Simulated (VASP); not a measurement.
A run of VASP 6.6.1 is set up as follows.

INCAR

```
SYSTEM = P
PREC = Accurate ; ENCUT = 600
EDIFF = 1E-6 ; ISMEAR = -1
SIGMA = 0.02 ; LREAL = .False.
LASPH = .True. ; NELM = 100
ALGO = Normal ; ISIF = 3
LWAVE = .False. ; LCHARG = .False.
GGA = CA ; IBRION = 2
NSW = 80 ; EDIFFG = -0.01
```

KPOINTS

```
Automatic mesh
0
Gamma
  17 17 17
  0 0 0
```

File POSCAR:

```
P
1.0
    2.5300000000      0.0000000000      0.0000000000
    0.0000000000      2.5300000000      0.0000000000
    0.0000000000      0.0000000000      2.5300000000
P
1
Direct
    0.0000000000      0.0000000000      0.0000000000
```

Potentials or basis: VASP PAW LDA potentials, release 64 (P).

The run is started by

```console
$ cat potpaw_LDA.64/P/POTCAR > POTCAR
$ mpirun -np 1 vasp_std > vasp.out
```

Estimate the relaxed volume.

13.98 Å³/atom.

Estimate the relaxed cell.

a = 2.409 Å, b = 2.409 Å, c = 2.409 Å, α = 90.00°, β = 90.00°, γ = 90.00°.

Predict the space group after relaxing (to 0.1 Å).

Pm-3m (No. 221).

Estimate the band gap on the k mesh.

zero (an odd number of electrons rules out a gap without spin polarisation).

Final structure:
```
P
1.0
     2.40890    0.00000    0.00000
     0.00000    2.40890    0.00000
     0.00000    0.00000    2.40890
P
1
Direct
  0.00000 0.00000 0.00000
```

Caveat: an odd number of electrons without spin polarisation forces a metal; a magnetic or distorted state may lie lower.

Cost: the LDA cell relaxation behind this took 22 s on one MPI rank of Intel Xeon 8481C. The host was shared with other jobs.
